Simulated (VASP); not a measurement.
# PC: relaxation of cell and atoms with PBE

The system is PC.

```
P C
1.0
     2.98465    0.00000    0.00000
    -1.49233    2.58478    0.00000
     0.00000    0.00000    7.27963
P C
2 2
Direct
  0.66667 0.33333 0.76540
  0.33333 0.66667 0.23460
  0.00000 0.00000 0.11100
  0.00000 0.00000 0.88900
```

```yaml
Program: VASP 6.6.1
Task: relaxation of cell and atoms
Functional: PBE
Potentials_or_basis: VASP PAW PBE potentials, release 64 (P, C)
Cutoff: 600 eV
k_mesh: 7 × 7 × 3
Occupations: gaussian, width 0.2 eV
Spin: no spin polarisation
Dipole_correction: no
Further_INCAR_settings: ALGO = Normal; EDIFF = 1e-07; IBRION = 2; EDIFFG = -0.08; NSW = 36; ISIF = 3
```

```json
{
 "Relaxed volume": "14.05 Å³/atom",
 "Relaxed cell": "a = 2.902 Å, b = 2.902 Å, c = 7.706 Å, α = 90.00°, β = 90.00°, γ = 120.00°",
 "Space group after relaxing (to 0.1 Å)": "P-3m1 (No. 164)",
 "Energy gained by relaxing": "67.9 meV/atom",
 "Ionic steps": "21",
 "Pressure after relaxing": "0.2 GPa",
 "Largest force after relaxing": "0.079 eV/Å",
 "Band gap on the k mesh": "2.08 eV (least direct gap 2.69 eV)"
}
```

Forces on the atoms (eV/Å):
```
P    0.000  0.000 -0.079
P    0.000  0.000  0.079
C    0.000  0.000 -0.073
C    0.000  0.000  0.073
```

Stress tensor (GPa, compression positive):
```
0.09 0.00 0.00
0.00 0.09 0.00
0.00 0.00 0.56
```

Step by step:
```csv
step,energy change (eV),largest force (eV/Å),pressure (GPa),volume (Å³)
1,0.0000,1.4389,-12.32,56.16
2,0.0673,2.2746,17.53,47.83
3,-0.2431,0.3412,-0.83,51.97
4,-0.2433,0.3276,-0.51,51.88
5,-0.2469,0.3841,0.61,51.42
6,-0.2504,0.1028,0.14,51.61
7,-0.2518,0.1146,0.33,51.62
8,-0.2518,0.1102,0.31,51.62
9,-0.2537,0.0989,0.41,51.76
10,-0.2582,0.0925,0.71,52.21
11,-0.2627,0.1845,1.39,53.09
12,-0.2638,0.1542,1.21,53.24
13,-0.2663,0.0640,0.69,53.66
14,-0.2683,0.1127,-0.30,54.51
15,-0.2688,0.1062,-0.35,54.68
16,-0.2696,0.0850,-0.51,55.16
17,-0.2695,0.2508,-0.76,56.14
18,-0.2699,0.1306,-0.60,55.54
19,-0.2705,0.1190,-0.42,55.68
20,-0.2715,0.0835,0.09,56.08
21,-0.2715,0.0793,0.24,56.20
```

Final structure:
```yaml
crystal:
  lattice:
    - [2.90197, 0.00000, 0.00000]
    - [-1.45098, 2.51318, 0.00000]
    - [0.00000, 0.00000, 7.70554]
  atoms:
    - { symbol: P, position: [0.66667, 0.33333, 0.78902] }
    - { symbol: P, position: [0.33333, 0.66667, 0.21098] }
    - { symbol: C, position: [0.00000, 0.00000, 0.09912] }
    - { symbol: C, position: [0.00000, 0.00000, 0.90088] }
```

Levels at points of the mesh, in eV from the valence-band top:
```
           k point  band 7  band 8  band 9  band 10  band 11  band 12
(0.00, 0.00, 0.00)   -1.59    0.00    0.00     4.69     5.65     5.65
```

It took 2.3 min on 1 thread of Intel Xeon 8481C, with other jobs on the host, peak memory 0.18 GiB.

Caveat: this functional lacks dispersion, which binds layers or chains, so the pressure and a relaxed spacing across them are unreliable; the relaxation stopped at a loose force limit of 0.08 eV/Å, so its end isn't a converged minimum. A k mesh can miss the band edges.
